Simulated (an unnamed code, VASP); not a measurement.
Na in VASP and in the unnamed code

INCAR

```
SYSTEM = Na
ALGO = Normal
EDIFF = 1E-6
ENCUT = 520
GGA = PE
ISIF = 2
ISMEAR = -1
LASPH = .True.
LCHARG = .True.
LELF = .True.
LREAL = .False.
LVHAR = .True.
LWAVE = .False.
NBANDS = 10
NELM = 100
PREC = Accurate
SIGMA = 0.1
```

Contents of KPOINTS:

```
k-points
0
Gamma
  14 14 14
  0 0 0
```

File POSCAR:

```
Na
1.0
    0.0000000000      2.6440235555      2.6440235555
    2.6440235555      0.0000000000      2.6440235555
    2.6440235555      2.6440235555      0.0000000000
Na
1
Direct
    0.0000000000      0.0000000000      0.0000000000
```

Input for the unnamed code:

```yaml
crystal:
  lattice:
    - [0.0, 2.6440235555, 2.6440235555]
    - [2.6440235555, 0.0, 2.6440235555]
    - [2.6440235555, 2.6440235555, 0.0]
  atoms:
    - { symbol: Na, position: [0.0, 0.0, 0.0] }
kpoints:
  mp_grid: { grid: [14, 14, 14] }
scf:
  occupations: { method: fermi_dirac, width: 0.1 }
hamiltonian:
  xc: pbe
  pseudopotentials: { kind: nc }
output:
  forces: true
  stress: true
  eigenvalues: true
```

Change from the starting cell: volume scaled by 1, norm-conserving files.

Alike in both runs: task single point; functional PBE; k mesh 14 × 14 × 14; occupations fermi-dirac, width 0.1 eV; no spin polarisation.

|  | VASP | unnamed code |
| --- | --- | --- |
| version | VASP 6.6.1 | unnamed code |
| potentials or method | VASP PAW PBE potentials, release 64 (Na_pv) | scalar-relativistic |
| plane-wave cutoff (eV) | 520 | 1197 |
| valence electrons in the cell | 7 | 9 |

|  | VASP | unnamed code | unnamed code less VASP |
| --- | --- | --- | --- |
| pressure (GPa) | 0.0 | 0.0 | +0.04 |

The functional is the same, so the differences come from potentials, cutoffs and numerics. VASP's potentials hold 7 valence electrons a cell and the unnamed code's 9, so a difference there can come from the potentials and not from the codes.

Cost of the runs:

|  | VASP | unnamed code |
| --- | --- | --- |
| wall time | not given | 6.4 s |
| run on | 1 core | 1 thread |
| processor | Intel Xeon Platinum 8259CL (Skylake/Cascade Lake) | Arm Neoverse V1 |
| launch command | `mpirun -np 1 vasp_std > vasp.out` | `dft run input.yaml --threads 1 --pin off --max-ram 2048MiB --backend cpu --events-out ev --progress --plain --runs-dir out` |

Each time is that of a single run on a shared host, so it is rough. A time includes anything else that the run computed. The unnamed code was a development build. These times show the scale of the cost.
